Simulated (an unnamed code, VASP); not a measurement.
Gd2ZrN3: VASP beside the unnamed code

```
Gd Zr N
1.0
     3.40210    0.00000    0.00000
    -1.70105    2.94631    0.00000
     0.00000    0.00000    8.45487
Gd Zr N
2 1 3
Direct
  0.66667 0.33333 0.67067
  0.33333 0.66667 0.32933
  0.00000 0.00000 0.00000
  0.33333 0.66667 0.85312
  0.66667 0.33333 0.14688
  0.00000 0.00000 0.50000
```

Alike in both runs: functional PBE; k mesh 12 × 12 × 4; occupations gaussian, width 0.1 eV; collinear spin.

The unnamed code relaxed the structure, and its values are those at the end. VASP's run is a single point on that final structure, the one shown.

|  | VASP | unnamed code |
| --- | --- | --- |
| version | VASP 6.6.1 | unnamed code |
| potentials or method | VASP PAW PBE potentials, release 64 (Gd, Zr_sv, N) | scalar-relativistic, plane waves, PAW |
| plane-wave cutoff (eV) | 520 | 420 |
| valence electrons in the cell | 63 | 63 |

|  | VASP | unnamed code | unnamed code less VASP |
| --- | --- | --- | --- |
| gap on the k mesh at the Fermi level (eV) | none | none | - |
| pressure (GPa) | 0.1 | 0.0 | -0.13 |
| rms of the force components (eV/Å) | 0.003 | 0.001 | -0.0027 |
| net moment per atom (μB) | 2.31 | 2.31 | -0.001 |
| size of the moment on the site where the two differ most (μB) | 6.77 | 6.82 | +0.046 |

Site moments also hang on the region over which each program counts them. A gap of «none» marks a metal or a gap that the smearing closes.

Neither program's run includes spin-orbit coupling.

Time and hardware:

- unnamed code: 60 s of wall time on 1 thread of an AMD EPYC 9R45 (Zen 5), started by `dft run input.yaml --threads 1 --pin off --max-ram 2560MiB --backend cpu --events-out ev --progress --plain --runs-dir out`.

Each time is that of a single run on a host shared with other jobs, which can slow it. The unnamed code's time covers its whole relaxation, of 4 steps. The unnamed code was a development build.
